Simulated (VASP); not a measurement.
**Na2V2Te3: single point with PBE**

Na2V2Te3:

```
Na V Te
1.0
     6.21748    0.00000    0.00000
     0.00000    6.21748    0.00000
     0.00000    0.00000    6.89416
Na V Te
2 2 3
Cartesian
  0.0000 3.1087 3.4471
  3.1087 0.0000 3.4471
  3.1087 3.1087 4.2879
  3.1087 3.1087 2.6062
  0.0000 3.1087 0.0000
  3.1087 0.0000 0.0000
  3.1087 3.1087 0.0000
```

The cell was generated, and may not be a known phase.

- Program: VASP 6.6.1
- Task: single point
- Functional: PBE
- Potentials or basis: VASP PAW PBE potentials, release 64 (Na_pv, V_sv, Te)
- Cutoff: 520 eV
- k mesh: 3 × 3 × 3
- Occupations: gaussian, width 0.2 eV
- Spin: collinear spin, ferromagnetic start
- Starting moments: [0.0, 0.0, 2.0, 2.0, 0.0, 0.0, 0.0] μB

- Pressure: 1.6 GPa
- Largest force: 5.006 eV/Å
- Net moment: 0.45 μB per cell
- Site moments: Na +0.00; V +0.18; Te +0.00, -0.01 (each value once) μB
- Valence electrons inside the program's atomic spheres: Na 6.04; V 12.23; Te 3.30, 3.36 (each value once)

Forces on the atoms (eV/Å):
```
Na   0.000  0.000  0.000
Na   0.000  0.000  0.000
V    0.000  0.000  5.006
V    0.000  0.000 -5.006
Te   0.000  0.000  0.000
Te   0.000  0.000  0.000
Te   0.000  0.000  0.000
```

Stress tensor (GPa, compression positive):
```
-0.09  0.00  0.00
 0.00 -0.09  0.00
 0.00  0.00  4.96
```

Levels at points of the mesh, in eV from the Fermi level:
Spin up:
| k point | band 26 | band 27 | band 28 | band 29 | band 30 | band 31 | band 32 | band 33 |
| --- | --- | --- | --- | --- | --- | --- | --- | --- |
| (0.00, 0.00, 0.00) | -0.74 | -0.74 | -0.55 | -0.30 | -0.24 | 1.74 | 1.74 | 2.06 |
Spin down:
```
           k point  band 25  band 26  band 27  band 28  band 29  band 30  band 31  band 32  band 33  band 34
(0.00, 0.00, 0.00)    -1.23    -0.73    -0.73    -0.37    -0.13    -0.11     1.79     1.79     2.19     2.19
```

Run time: 4 min on 1 thread of AMD EPYC 7R43 64-Core Processor (Zen 3), on a shared host, peak memory 0.44 GiB.

Caveat: atoms lie so close that the PAW spheres overlap strongly, which falsifies energies and pressures; the stress differs along the axes, from -0 to 5 GPa; a moment this small can come from the mesh or the smearing; spin-orbit coupling is left out, which moves the levels of the heavy elements; forces of over 1 eV/Å act on the atoms, so gaps and moduli don't describe the material at rest.
